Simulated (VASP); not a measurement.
ScRu3: relaxation of cell and atoms with PBEsol+U

ScRu3:

```
Ru Sc
1.0
    -1.94926    1.94926    4.02229
     1.94926   -1.94926    4.02229
     1.94926    1.94926   -4.02229
Ru Sc
3 1
Direct
  0.50000 0.50000 0.00000
  0.25000 0.75000 0.50000
  0.75000 0.25000 0.50000
  0.00000 0.00000 0.00000
```

| Quantity | Value |
| --- | --- |
| Program | VASP 6.6.1 |
| Task | relaxation of cell and atoms |
| Functional | PBEsol |
| Potentials or basis | VASP PAW PBE potentials, release 64 (Ru_pv, Sc_sv) |
| Cutoff | 600 eV |
| k mesh | 7 × 7 × 7 |
| Occupations | fermi-dirac, width 0.05 eV |
| Spin | no spin polarisation |
| Hubbard terms | Ru d U = 3.0 eV, Sc d U = 3.0 eV |
| Dipole correction | no |
| Further INCAR settings | ALGO = Normal; EDIFF = 1e-06; IBRION = 2; EDIFFG = -0.01; NSW = 60; ISIF = 3 |

* Relaxed volume: 14.75 Å³/atom
* Relaxed cell: a = 4.861 Å, b = 4.861 Å, c = 4.861 Å, α = 133.70°, β = 133.70°, γ = 67.55°
* Space group after relaxing (to 0.1 Å): I4/mmm (No. 139)
* Energy gained by relaxing: 14.6 meV/atom
* Ionic steps: 6
* Pressure after relaxing: 0.1 GPa
* Band gap on the k mesh: zero (an odd number of electrons rules out a gap without spin polarisation)

The path:
| step | energy change (eV) | largest force (eV/Å) | pressure (GPa) | volume (Å³) |
| --- | --- | --- | --- | --- |
| 1 | 0.0000 | 0.0000 | -7.20 | 61.13 |
| 2 | 0.1292 | 0.0000 | 16.79 | 55.25 |
| 3 | -0.0528 | 0.0000 | 0.06 | 58.99 |
| 4 | -0.0528 | 0.0000 | 0.20 | 58.95 |
| 5 | -0.0570 | 0.0000 | 0.13 | 58.98 |
| 6 | -0.0586 | 0.0000 | 0.08 | 59.02 |

Final structure:
```
Ru Sc
1.0
    -1.91089    1.91089    4.04059
     1.91089   -1.91089    4.04059
     1.91089    1.91089   -4.04059
Ru Sc
3 1
Direct
  0.50000 0.50000 0.00000
  0.25000 0.75000 0.50000
  0.75000 0.25000 0.50000
  0.00000 0.00000 0.00000
```

Levels at points of the mesh, in eV from the Fermi level:
```tsv
k point	band 22	band 23	band 24	band 25	band 26	band 27	band 28	band 29	band 30	band 31
(0.00, 0.00, 0.00)	-2.12	-1.74	-0.35	-0.33	-0.33	-0.28	1.12	2.63	3.25	3.41
```

Eigenvalues of the final occupation matrices:
```
    site  spin  trace               eigenvalues
site 1 d     1   3.09  0.51 0.51 0.56 0.73 0.77
site 1 d     2   3.09  0.51 0.51 0.56 0.73 0.77
site 2 d     1   3.07  0.58 0.60 0.62 0.64 0.64
site 2 d     2   3.07  0.58 0.60 0.62 0.64 0.64
site 3 d     1   3.07  0.58 0.60 0.62 0.64 0.64
site 3 d     2   3.07  0.58 0.60 0.62 0.64 0.64
site 4 d     1   0.52  0.08 0.10 0.11 0.11 0.13
site 4 d     2   0.52  0.08 0.10 0.11 0.11 0.13
```

It took 5.8 min on 1 thread of Intel(R) Xeon(R) 6975P-C (Granite Rapids), with other jobs on the host, peak memory 0.29 GiB.

Caveat: the PAW data sets were made with another functional, which shifts forces and pressure a little; U without spin polarisation on a metal has little footing; the U is typed as a test and isn't derived for this compound.
